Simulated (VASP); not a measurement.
A run of VASP 6.6.1 is set up as follows.

INCAR

```
SYSTEM = Ag
PREC = Accurate ; ENCUT = 520
EDIFF = 1E-8 ; ISMEAR = -1
SIGMA = 0.05 ; LREAL = .FALSE.
LASPH = .TRUE. ; NELM = 100
ALGO = Normal ; ISIF = 2
LWAVE = .FALSE. ; LCHARG = .FALSE.
LEFG = .TRUE. ; NBANDS = 18
```

KPOINTS

```
Automatic mesh
0
G
  14 14 8
  0 0 0
```

POSCAR

```
Ag
1.0
    2.9299980804     -0.0146499904     -0.0146499904
   -1.4776863040      2.5447777659     -0.0053622686
   -0.0239500000     -0.0239500000      4.7900000000
Ag
2
Direct
    0.3333333333      0.6666666667      0.2500000000
    0.6666666667      0.3333333333      0.7500000000
```

Potentials or basis: VASP PAW LDA potentials, release 64 (Ag).

Command:

```bash
$ cat potpaw_LDA.64/Ag/POTCAR > POTCAR
$ mpirun -np 1 vasp_std > vasp.out
```

**Question.** Estimate the largest force.

**Answer.** 0.009 eV/Å.

**Question.** What does it give for the pressure?

**Answer.** -10.4 GPa.

**Question.** Predict the band gap on the k mesh.

**Answer.** Zero (bands 11 and 12 overlap by 6.81 eV).

Electric field gradients, principal values (V/Å²):
| atom | least | middle | greatest (by size) |
| --- | --- | --- | --- |
| 1 Ag | -0.743 | -3.544 | 4.287 |
| 2 Ag | -0.743 | -3.544 | 4.287 |

Caveat: the cell differs from its parent crystal (equal xy, yz and zx shear strains of -1 %); the cell stands under tension; without QUAD_EFG the Cq values of the log hold for a quadrupole moment of 1 mb, not for the nuclei.

Run time: the VASP run behind this (2 atoms in its input) took 6.6 min on one MPI rank of AMD EPYC 7R43 (Zen 3). The host was shared with other jobs.
